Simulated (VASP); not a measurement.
A run of VASP 6.6.1:

Contents of INCAR:

```
PREC     = Accurate       # precision mode
ENCUT    = 520            # plane-wave cutoff, eV
EDIFF    = 1E-6           # SCF threshold, eV
ISMEAR   = 0              # smearing method
SIGMA    = 0.05           # smearing width, eV
LREAL    = F              # projectors in reciprocal space
LASPH    = T              # aspherical terms in the spheres
NELM     = 80             # most SCF steps
ALGO     = Normal         # electronic algorithm
ISIF     = 2              # what is computed and relaxed
LWAVE    = F              # write WAVECAR
LCHARG   = T              # write CHGCAR
GGA      = PE             # functional
LELF     = T              # ELF
LVHAR    = T            
NBANDS   = 15             # bands
```

KPOINTS

```
Automatic mesh
0
Gamma
  4 4 4
```

File POSCAR:

```
FrBr
1.0
    4.5202715530      0.0000000000      0.0000000000
    0.0000000000      4.5202715530      0.0000000000
    0.0000000000      0.0000000000      4.5202715530
Fr Br
1 1
Direct
    0.0000000000      0.0000000000      0.0000000000
    0.5000000000      0.5000000000      0.5000000000
```

Potentials or basis: VASP PAW PBE potentials, release 64 (Fr_sv, Br).

The run is started by

```console
$ cat potpaw_PBE.64/Fr_sv/POTCAR potpaw_PBE.64/Br/POTCAR > POTCAR
$ mpirun -np 1 vasp_std > vasp.out
```

Hardware: 1 thread of Intel(R) Xeon(R) Platinum 8488C (Sapphire Rapids), on a shared host.

Question: Estimate the wall time of this run.

Answer: Wall time 12 s on 1 thread of Intel(R) Xeon(R) Platinum 8488C (Sapphire Rapids), with other jobs on the host, peak memory 0.21 GiB. Counts: scf iterations 13, k points 10.
